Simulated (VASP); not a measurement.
# ZnCd3O4 (P-43m) in VASP: further runs, part 2 of 2

VASP 6.6.1. The steps go on from the part before.

## Step 3: Relaxation of cell and atoms, PBE

INCAR reads:

```
PREC = Accurate ; ENCUT = 600
EDIFF = 1E-6 ; ISMEAR = 0
SIGMA = 0.1 ; LREAL = F
LASPH = T ; NELM = 100
ALGO = Normal ; ISIF = 3
LWAVE = F ; LCHARG = F
GGA = PE ; IBRION = 2
NSW = 100 ; EDIFFG = -0.01
```

KPOINTS reads:

```
regular mesh
0
Gamma
  8 8 8
```

POSCAR reads:

```
ZnCd3O4
1.0
    4.9963980571      0.0000000000      0.0000000000
    0.0000000000      4.9963980571      0.0000000000
    0.0000000000      0.0000000000      4.9963980571
Zn Cd O
1 3 4
Direct
    0.0000000000      0.0000000000      0.0000000000
    0.0000000000      0.5000000000      0.5000000000
    0.5000000000      0.0000000000      0.5000000000
    0.5000000000      0.5000000000      0.0000000000
    0.7678101472      0.7678101472      0.2321898528
    0.7678101472      0.2321898528      0.7678101472
    0.2321898528      0.7678101472      0.7678101472
    0.2321898528      0.2321898528      0.2321898528
```

Potentials or basis: VASP PAW PBE potentials, release 64 (Zn, Cd, O).

Command:

```
cat potpaw_PBE.64/Zn/POTCAR potpaw_PBE.64/Cd/POTCAR potpaw_PBE.64/O/POTCAR > POTCAR
mpirun -np 1 vasp_std > vasp.out
```

OUTCAR:

```text
PREC = Accurate
   ENCUT = 600
   EDIFF = 1E-6
   ISMEAR = 0
   LREAL = F
   LASPH = T
   NELM = 100
   ISIF = 3
   GGA = PE
   IBRION = 2
   NSW = 100
   EDIFFG = -0.01

 ion  position               nearest neighbor table
   1  0.000  0.000  0.000-   5 2.01   6 2.01   7 2.01   8 2.01
   2  0.000  0.500  0.500-   5 2.22   6 2.22   7 2.22   8 2.22   3 3.53   4 3.53   4 3.53   3 3.53
                             3 3.53   4 3.53   4 3.53   3 3.53
   3  0.500  0.000  0.500-   5 2.22   6 2.22   7 2.22   8 2.22   2 3.53   4 3.53   4 3.53   2 3.53
                             4 3.53   4 3.53   2 3.53   2 3.53
   4  0.500  0.500  0.000-   5 2.22   6 2.22   7 2.22   8 2.22   2 3.53   3 3.53   2 3.53   3 3.53
                             3 3.53   3 3.53   2 3.53   2 3.53
   5  0.768  0.768  0.232-   1 2.01   2 2.22   3 2.22   4 2.22
   6  0.768  0.232  0.768-   1 2.01   2 2.22   3 2.22   4 2.22
   7  0.232  0.768  0.768-   1 2.01   2 2.22   3 2.22   4 2.22
   8  0.232  0.232  0.232-   1 2.01   2 2.22   3 2.22   4 2.22

  LATTYP: Found a simple cubic cell.
 ALAT       =     4.9963980571

  Lattice vectors:

 A1 = (   4.9963980571,   0.0000000000,   0.0000000000)
 A2 = (   0.0000000000,   4.9963980571,   0.0000000000)
 A3 = (   0.0000000000,   0.0000000000,   4.9963980571)

Analysis of symmetry for initial positions (statically):
=====================================================================
 Subroutine PRICEL returns:
[... 191 lines left out ...]
  --------------------------------------------------------------------------------------
  -------------------------------------------------------------------------------------
  Total        0.8303018      0.8303018      0.8303018      0.0000000      0.0000000      0.0000000
  in kB       10.6653586     10.6653586     10.6653586      0.0000000      0.0000000      0.0000000
  external PRESSURE =      10.6653586 kB  Pullay stress =       0.0000000 kB
[... 71 lines left out ...]
--------------------------------------- Ionic step        3  -------------------------------------------

 number of electron      72.0000062 magnetization

 Free energy of the ion-electron system (eV)
  ---------------------------------------------------
  ext. energy  EPLUGINS =         0.00000000
  ---------------------------------------------------
  free energy    TOTEN  =       -31.90740596 eV

  energy without entropy =      -31.90677058  energy(sigma->0) =      -31.90708827

 E-fermi :   0.3603     XC(G=0): -10.1479

 val. band max:        0.2610887769   @ k =   0.0000   0.0000   0.0000
 cond. band min:       0.8231100478   @ k =   0.1250   0.0000   0.0000
 fundamental gap:      0.5620212709
 Fermi energy:         0.3603319574

 k-point     1 :       0.0000    0.0000    0.0000
  band No.  band energies     occupation
      1     -16.6111      2.00000
      2     -16.1572      2.00000
      3     -16.1572      2.00000
      4     -16.1572      2.00000
      5      -6.6918      2.00000
      6      -6.6060      2.00000
[... 1093 lines left out ...]
     42       7.9560      0.00000
     43       8.4949      0.00000

 [... further k-points ...]
[... 5 lines left out ...]
  --------------------------------------------------------------------------------------
  -------------------------------------------------------------------------------------
  Total        0.0150362      0.0150362      0.0150362      0.0000000      0.0000000     -0.0000000
  in kB        0.1911489      0.1911489      0.1911489      0.0000000      0.0000000     -0.0000000
  external PRESSURE =       0.1911489 kB  Pullay stress =       0.0000000 kB
[... 23 lines left out ...]
  FREE ENERGIE OF THE ION-ELECTRON SYSTEM (eV)
  ---------------------------------------------------
  free  energy   TOTEN  =       -31.9074059560 eV

  energy  without entropy=      -31.9067705838  energy(sigma->0) =      -31.90708827

 reached required accuracy - stopping structural energy minimisation
```

Run time: 4.6 min. Hardware: 1 thread of Intel Xeon 6975P-C (Granite Rapids), shared host; peak memory 0.38 GiB.

What came out:

```
Free energy                           : -31.9074 eV
Relaxed volume                        : 15.75 Å³/atom
Relaxed cell                          : a = 5.014 Å, b = 5.014 Å, c = 5.014 Å, α = 90.00°, β = 90.00°, γ = 90.00°
Space group after relaxing (to 0.1 Å) : P-43m (No. 215)
Energy gained by relaxing             : 0.5 meV/atom
Ionic steps                           : 3
Pressure after relaxing               : 0.0 GPa
Largest force after relaxing          : 0.010 eV/Å
Band gap on the k mesh                : zero (filled and empty bands touch)
```

Forces on the atoms (eV/Å):
```
Zn   0.000  0.000  0.000
Cd   0.000  0.000  0.000
Cd   0.000  0.000  0.000
Cd   0.000  0.000  0.000
O    0.006  0.006 -0.006
O    0.006 -0.006  0.006
O   -0.006  0.006  0.006
O   -0.006 -0.006 -0.006
```

The path:
| step | energy change (eV) | largest force (eV/Å) | pressure (GPa) | volume (Å³) |
| --- | --- | --- | --- | --- |
| 1 | 0.0000 | 0.0332 | 1.07 | 124.73 |
| 2 | -0.0035 | 0.0004 | -0.47 | 126.61 |
| 3 | -0.0044 | 0.0096 | 0.02 | 126.03 |

Final structure:
```
CELL_PARAMETERS angstrom
5.01371 0.00000 0.00000
0.00000 5.01371 0.00000
0.00000 0.00000 5.01371
ATOMIC_POSITIONS crystal
Zn 0.00000 0.00000 0.00000
Cd 0.00000 0.50000 0.50000
Cd 0.50000 0.00000 0.50000
Cd 0.50000 0.50000 0.00000
O 0.76794 0.76794 0.23206
O 0.76794 0.23206 0.76794
O 0.23206 0.76794 0.76794
O 0.23206 0.23206 0.23206
```

Caveat: semilocal functionals underestimate gaps, and a narrow one can read as zero.

The gap in the log of VASP goes by the Fermi energy; the results here count the filled bands.